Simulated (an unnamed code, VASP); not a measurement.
**HfTi3O8: VASP beside the unnamed code**

```
Hf Ti O
1.0
     3.87216   -0.00527   -0.00480
    -0.00516    3.87150    0.00631
    -0.01366    0.01721    9.89443
Hf Ti O
1 3 8
Direct
  0.50011 0.50260 0.50003
  0.98734 0.01379 0.99990
  0.02866 0.50137 0.23690
  0.49518 0.97093 0.76311
  0.99793 0.00122 0.19985
  0.49551 0.50377 0.72076
  0.99945 0.50423 0.44011
  0.49903 0.99706 0.96182
  0.00373 0.50098 0.03810
  0.50006 0.00265 0.55995
  0.99672 0.00148 0.80010
  0.49629 0.49991 0.27935
```

Change from the starting cell: cell x1, atoms moved at random (sigma 0.15 Å) and cell strained at random (1.5 %), then relaxed without symmetry.

Alike in both runs: functional PBE; k mesh 4 × 4 × 2; occupations gaussian, width 0.1 eV; no spin polarisation.

The unnamed code relaxed the structure, and its values are those at the end. VASP's run is a single point on that final structure, the one shown.

|  | VASP | unnamed code |
| --- | --- | --- |
| version | VASP 6.6.1 | unnamed code |
| potentials or method | VASP PAW PBE potentials, release 64 (Hf_pv, Ti_sv, O) | scalar-relativistic, plane waves, PAW |
| plane-wave cutoff (eV) | 600 | 420 |
| valence electrons in the cell | 94 | 110 |

```csv
,VASP,unnamed code,unnamed code less VASP
gap on the k mesh at the Fermi level (eV),2.25,2.27,+0.017
least direct gap on the mesh (eV),2.46,2.47,+0.017
pressure (GPa),-0.3,0.1,+0.40
rms of the force components (eV/Å),0.052,0.004,-0.0487
```

The functional is the same, so the differences come from potentials, cutoffs and numerics. VASP's potentials hold 94 valence electrons a cell and the unnamed code's 110, so a difference there can come from the potentials and not from the codes.

Spin-orbit coupling is off throughout.

How long it took:

- unnamed code: 111 s of wall time on 4 threads of an Arm Neoverse N1, started by `dft run input.yaml --threads 4 --pin off --max-ram 8192MiB --backend cpu --events-out ev --progress --plain --runs-dir out`.

Each run was timed once on a shared host, so it is rough. The unnamed code's time covers its whole relaxation, of 9 steps. The unnamed code was a development build.
